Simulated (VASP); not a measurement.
# Al3C in VASP: relaxation of the atoms with r2SCAN

Aim: the relaxation of the atoms of Al3C with r2SCAN.

All numbers are computed with VASP 6.6.1; they aren't measurements. Logs are shortened: lines on timing, memory, paths and dates and some standing lists are left out, and cuts for length are marked.

## Step 1: The cell of the first run

The cell holds a slab with vacuum, 4 atoms: a = 2.823 Å, b = 2.823 Å, c = 19.601 Å, α = 90.00°, β = 90.00°, γ = 90.00°.

## Step 2: Relaxation of the atoms, r2SCAN

Input file POSCAR:

```
Al3C
1.0
    2.8227735243      0.0000000000      0.0000000000
    0.0000000000      2.8227735243      0.0000000000
    0.0000000000      0.0000000000     19.6006972839
Al C
3 1
Selective dynamics
Direct
    0.5000000000      0.5000000000      0.2040743726  F F F
    0.0000000000      0.0000000000      0.3086652018  F F F
    0.5000000000      0.5000000000      0.4132861789  F F F
    0.5000000000      0.8333333333      0.5006355058  F F T
```

Input file INCAR.step1:

```
ALGO = Normal
DIPOL = 0.5 0.5 0.357
EDIFF = 1E-4
ENCUT = 520
GGA = PE
IDIPOL = 3
ISMEAR = 0
LASPH = True
LCHARG = False
LDIPOL = True
LREAL = False
LWAVE = True
NELM = 60
PREC = Accurate
SIGMA = 0.1
```

Input file INCAR.step2:

```
ALGO = Normal
DIPOL = 0.5 0.5 0.357
EDIFF = 1E-6
EDIFFG = -0.025
ENCUT = 520
IBRION = 2
IDIPOL = 3
ISIF = 2
ISMEAR = 0
ISTART = 1
LASPH = True
LCHARG = False
LDIPOL = True
LMIXTAU = True
LREAL = False
LWAVE = False
METAGGA = R2SCAN
NELM = 60
NSW = 36
PREC = Accurate
SIGMA = 0.1
```

Input file KPOINTS:

```
k-points
0
Gamma
  9 9 1
```

Potentials or basis: VASP PAW PBE potentials, release 64 (Al, C).

Started as:

```bash
$ cat potpaw_PBE.64/Al/POTCAR potpaw_PBE.64/C/POTCAR > POTCAR
$ cp INCAR.step1 INCAR
$ mpirun -np 1 vasp_std > vasp.out
$ cp INCAR.step2 INCAR
$ mpirun -np 1 vasp_std > vasp.out
```

OUTCAR:

```text
EDIFF = 1E-6
   EDIFFG = -0.025
   ENCUT = 520
   IBRION = 2
   ISIF = 2
   ISMEAR = 0
   ISTART = 1
   LASPH = True
   LREAL = False
   METAGGA = R2SCAN
   NELM = 60
   NSW = 36
   PREC = Accurate

 ion  position               nearest neighbor table
   1  0.500  0.500  0.204-   2 2.86   2 2.86   2 2.86   2 2.86
   2  0.000  0.000  0.309-   1 2.86   1 2.86   1 2.86   1 2.86   3 2.86   3 2.86   3 2.86   3 2.86

   3  0.500  0.500  0.413-   4 1.95   4 2.54   2 2.86   2 2.86   2 2.86   2 2.86
   4  0.500  0.833  0.501-   3 1.95   3 2.54

  LATTYP: Found a simple tetragonal cell.
 ALAT       =     2.8227735243
 C/A-ratio  =     6.9437725397

  Lattice vectors:

 A1 = (   2.8227735243,   0.0000000000,   0.0000000000)
 A2 = (   0.0000000000,   2.8227735243,   0.0000000000)
 A3 = (   0.0000000000,   0.0000000000,  19.6006972839)

Analysis of symmetry for initial positions (statically):
=====================================================================
 Subroutine PRICEL returns:
 Original cell was already a primitive cell.

 Routine SETGRP: Setting up the symmetry group for a
 simple tetragonal supercell.

 Subroutine GETGRP returns: Found  2 space group operations
 (whereof  2 operations were pure point group operations)
 out of a pool of 16 trial point group operations.

The static configuration has the point symmetry C_1h.

Analysis of symmetry for dynamics (positions and initial velocities):
=====================================================================
 Subroutine PRICEL returns:
 Original cell was already a primitive cell.

 Routine SETGRP: Setting up the symmetry group for a
 simple tetragonal supercell.

 Subroutine GETGRP returns: Found  2 space group operations
 (whereof  2 operations were pure point group operations)
 out of a pool of 16 trial point group operations.

The dynamic configuration has the point symmetry C_1h.

Analysis of constrained symmetry for selective dynamics:
=====================================================================
 Subroutine PRICEL returns:
 Original cell was already a primitive cell.

 Routine SETGRP: Setting up the symmetry group for a
 simple tetragonal supercell.

 Subroutine GETGRP returns: Found  2 space group operations
 (whereof  2 operations were pure point group operations)
 out of a pool of 16 trial point group operations.

The constrained configuration has the point symmetry C_1h.

 Subroutine INISYM returns: Found  2 space group operations
 (whereof  2 operations are pure point group operations),
 and found     1 'primitive' translations

----------------------------------------------------------------------------------------

                                     Primitive cell

  volume of cell :     156.1793

  direct lattice vectors                    reciprocal lattice vectors
     2.822773524  0.000000000  0.000000000     0.354261506  0.000000000  0.000000000
     0.000000000  2.822773524  0.000000000     0.000000000  0.354261506  0.000000000
     0.000000000  0.000000000 19.600697284     0.000000000  0.000000000  0.051018593

  length of vectors
     2.822773524  2.822773524 19.600697284     0.354261506  0.354261506  0.051018593

  position of ions in fractional coordinates (direct lattice)
     0.500000000  0.500000000  0.204074373
     0.000000000  0.000000000  0.308665202
     0.500000000  0.500000000  0.413286179
     0.500000000  0.833333333  0.500635506

  ion indices of the primitive-cell ions
   primitive index   ion index
                 1           1
                 2           2
                 3           3
                 4           4

----------------------------------------------------------------------------------------

 KPOINTS: k-points

Automatic generation of k-mesh.
 Grid dimensions read from file:
 generate k-points for:    9    9    1

 Generating k-lattice:

  Cartesian coordinates                     Fractional coordinates (reciprocal lattice)
     0.039362390  0.000000000  0.000000000     0.111111111  0.000000000  0.000000000
     0.000000000  0.039362390  0.000000000     0.000000000  0.111111111  0.000000000
     0.000000000  0.000000000  0.051018593     0.000000000  0.000000000  1.000000000

  Length of vectors
     0.039362390  0.039362390  0.051018593

  Shift w.r.t. Gamma in fractional coordinates (k-lattice)
     0.000000000  0.000000000  0.000000000

 Subroutine IBZKPT returns following result:
 ===========================================

 Found     25 irreducible k-points:

 Following reciprocal coordinates:
            Coordinates               Weight
  0.000000  0.000000  0.000000      1.000000
  0.111111  0.000000  0.000000      2.000000
  0.000000  0.111111  0.000000      2.000000
  0.222222  0.000000  0.000000      2.000000
  0.000000  0.222222  0.000000      2.000000
  0.333333  0.000000  0.000000      2.000000
[... 16 lines left out ...]
  0.444444  0.333333  0.000000      4.000000
 -0.333333  0.444444  0.000000      4.000000
   k-points           NKPTS =     25   k-points in BZ     NKDIM =     25   number of bands    NBANDS=     10
   number of dos      NEDOS =    301   number of ions     NIONS =      4
   total plane-waves  NPLWV =  86400
   dimension x,y,z NGX =    24 NGY =   24 NGZ =  150
   dimension x,y,z NGXF=    48 NGYF=   48 NGZF=  300
   ions per type =               3   1
   NGX,Y,Z   is equivalent  to a cutoff of  14.13, 14.13, 12.72 a.u.
   NGXF,Y,Z  is equivalent  to a cutoff of  28.27, 28.27, 25.44 a.u.
 SYSTEM =  unknown system
   PREC   = accura    normal or accurate (medium, high low for compatibility)
   ISTART =      1    job   : 0-new  1-cont  2-samecut
   ICHARG =      0    charge: 1-file 2-atom 10-const
   ISPIN  =      1    spin polarized calculation?
   LNONCOLLINEAR =      F non collinear calculations
   LSORBIT =      F    spin-orbit coupling
   LASPH  =      T    aspherical Exc in radial PAW
   ENCUT  =  520.0 eV  38.22 Ry    6.18 a.u.   5.25  5.25 36.44*2*pi/ulx,y,z
   NELM   =     60;   NELMIN=  2; NELMDL=  0     # of ELM steps
   EDIFF  = 0.1E-05   stopping-criterion for ELM
   LREAL  =      F    real-space projection
   EDIFFG = -.3E-01   stopping-criterion for IOM
   NSW    =     36    number of steps for IOM
   IBRION =      2    ionic relax: 0-MD 1-quasi-New 2-CG
   NFREE  =      1    steps in history (QN), initial steepest desc. (CG)
   ISIF   =      2    stress and relaxation
   ISYM   =      2    0-nonsym 1-usesym 2-fastsym
   POTIM  = 0.5000    time-step for ionic-motion
   TEBEG  =    0.0;   TEEND  =   0.0 temperature during run
   PSTRESS=    0.0 pullay stress
   NELECT =      13.0000    total number of electrons
   NUPDOWN=      -1.0000    fix difference up-down
   EMIN   =  10.00;   EMAX   =-10.00  energy-range for DOS
   EFERMI =   0.00;   METHOD = LEGACY
   ISMEAR =     0;   SIGMA  =   0.10  broadening in eV -4-tet -1-fermi 0-gaus
   EFERMI_NEDOS =   21; number of points for ismear=-14 and -15
   IALGO  =     38    algorithm
   IMIX   =      4    mixing-type and parameters
     AMIX     =   0.40;   BMIX     =  1.00
     AMIX_MAG =   1.60;   BMIX_MAG =  1.00
  volume/ion in A,a.u.               =      39.04       263.49
  Fermi-wavevector in a.u.,A,eV,Ry     =   0.714795  1.350766  6.951648  0.510932
  Thomas-Fermi vector in A             =   1.802788
   LORBIT       =      0    0 simple, 1 ext, 2 COOP (PROOUT), +10 PAW based schemes
   METAGGA = R2SCAN    functional components
   LHFCALC =     F    Hartree Fock is set to
   AEXX    =    0.0000 exact exchange contribution
   IVDW    =     0    specifies the selected vdW correction
   LEPSILON=     F    determine dielectric tensor
   LRPA    =     F    only Hartree local field effects (RPA)
 conjugate gradient relaxation of ions
 non-spin polarized calculation
 Gauss-broadening in eV      SIGMA  =   0.10
  energy-cutoff  :      520.00
  volume of cell :      156.18
 maximum number of plane-waves:      4249
 NGX is ok and might be reduce to    24

--------------------------------------- Ionic step        1  -------------------------------------------

 number of electron      13.0000000 magnetization

 Free energy of the ion-electron system (eV)
  ---------------------------------------------------
  ext. energy  EPLUGINS =         0.00000000
  ---------------------------------------------------
  free energy    TOTEN  =       -24.43581992 eV

  energy without entropy =      -24.43136824  energy(sigma->0) =      -24.43359408

------------------------ aborting loop because EDIFF is reached ----------------------------------------

  FORCE on cell =-STRESS in cart. coord.  units (eV):
  Direction    XX          YY          ZZ          XY          YZ          ZX
  --------------------------------------------------------------------------------------
  -------------------------------------------------------------------------------------
  Total       -2.9446875     -3.8196592     -0.6909064      0.0000000      1.4211565      0.0000000
  in kB      -30.2082939    -39.1842565     -7.0877146      0.0000000     14.5790392      0.0000000
  external PRESSURE =     -25.4934216 kB  Pullay stress =       0.0000000 kB
[... 61 lines left out ...]
  energy  without entropy=      -24.4389085296  energy(sigma->0) =      -24.44102138

--------------------------------------- Ionic step        3  -------------------------------------------

 number of electron      13.0000001 magnetization

 dipolmoment           0.000000      0.000000      0.137808 electrons x Angstroem

 Free energy of the ion-electron system (eV)
  ---------------------------------------------------
  ext. energy  EPLUGINS =         0.00000000
  ---------------------------------------------------
  free energy    TOTEN  =       -24.44526557 eV

  energy without entropy =      -24.44123917  energy(sigma->0) =      -24.44325237

 E-fermi :  -1.0644     XC(G=0):  -4.9871

 val. band max:       -1.2541476547   @ k =  -0.1111   0.3333   0.0000
 cond. band min:      -1.0238083306   @ k =   0.3333   0.2222   0.0000
 fundamental gap:      0.2303393241
 Fermi energy:        -1.0643737304

 k-point     1 :       0.0000    0.0000    0.0000
  band No.  band energies     occupation
      1     -13.1744      2.00000
      2     -11.7727      2.00000
      3      -9.1072      2.00000
      4      -5.3999      2.00000
      5      -2.7445      2.00000
      6       0.4783      0.00000
      7       1.4488      0.00000
      8       1.6592      0.00000
      9       3.2835      0.00000
     10       4.7219      0.00000
[... 287 lines left out ...]
 k-point    24 :      -0.3333    0.4444    0.0000
  band No.  band energies     occupation
      1      -9.8702      2.00000
      2      -6.1716      2.00000
      3      -4.4529      2.00000
      4      -3.9245      2.00000
      5      -3.1631      2.00000
      6      -1.7299      2.00000
      7      -1.2902      1.99860
      8      -0.5812      0.00000
      9       0.3443      0.00000
     10       0.9807      0.00000

 [... further k-points ...]

------------------------ aborting loop because EDIFF is reached ----------------------------------------

 vacuum level on the upper side and lower side of the slab       (xc-potential included)         1.457        -1.534

  FORCE on cell =-STRESS in cart. coord.  units (eV):
  Direction    XX          YY          ZZ          XY          YZ          ZX
  --------------------------------------------------------------------------------------
  -------------------------------------------------------------------------------------
  Total       -2.9574873     -3.6411891      0.1967350      0.0000000      1.7926766      0.0000000
  in kB      -30.3396024    -37.3534078      2.0182205      0.0000000     18.3903056      0.0000000
  external PRESSURE =     -21.8915965 kB  Pullay stress =       0.0000000 kB

 VOLUME and BASIS-vectors are now :
 -----------------------------------------------------------------------------
  energy-cutoff  :      520.00
  volume of cell :      156.18
      direct lattice vectors                 reciprocal lattice vectors
     2.822773524  0.000000000  0.000000000     0.354261506  0.000000000  0.000000000
     0.000000000  2.822773524  0.000000000     0.000000000  0.354261506  0.000000000
     0.000000000  0.000000000 19.600697284     0.000000000  0.000000000  0.051018593
[... 10 lines left out ...]
  FREE ENERGIE OF THE ION-ELECTRON SYSTEM (eV)
  ---------------------------------------------------
  free  energy   TOTEN  =       -24.4452655669 eV

  energy  without entropy=      -24.4412391680  energy(sigma->0) =      -24.44325237

 reached required accuracy - stopping structural energy minimisation

 vacuum level on the upper side and lower side of the slab         6.451         3.365
```

It took 9.6 min on 1 thread of Intel Xeon 8481C, shared host; peak memory 0.31 GiB.

Results:

* Free energy: -24.4453 eV
* Energy gained by relaxing: 2.4 meV/atom
* Ionic steps: 3
* Band gap on the k mesh: zero (an odd number of electrons rules out a gap without spin polarisation)

The path:
| step | energy change (eV) | largest force on free atoms (eV/Å) | pressure (GPa) |
| --- | --- | --- | --- |
| 1 | 0.0000 | 0.4505 | -2.55 |
| 2 | -0.0073 | 0.2189 | -2.36 |
| 3 | -0.0094 | 0.0046 | -2.19 |

Final structure:
```
Al C
1.0
     2.82277    0.00000    0.00000
     0.00000    2.82277    0.00000
     0.00000    0.00000   19.60070
Al C
3 1
Direct
  0.50000 0.50000 0.20407
  0.00000 0.00000 0.30867
  0.50000 0.50000 0.41329
  0.50000 0.83333 0.49856
```

Caveat: the PAW data sets were made with another functional, which shifts forces and pressure a little.

The gap in the log of VASP goes by the Fermi energy; the results here count the filled bands.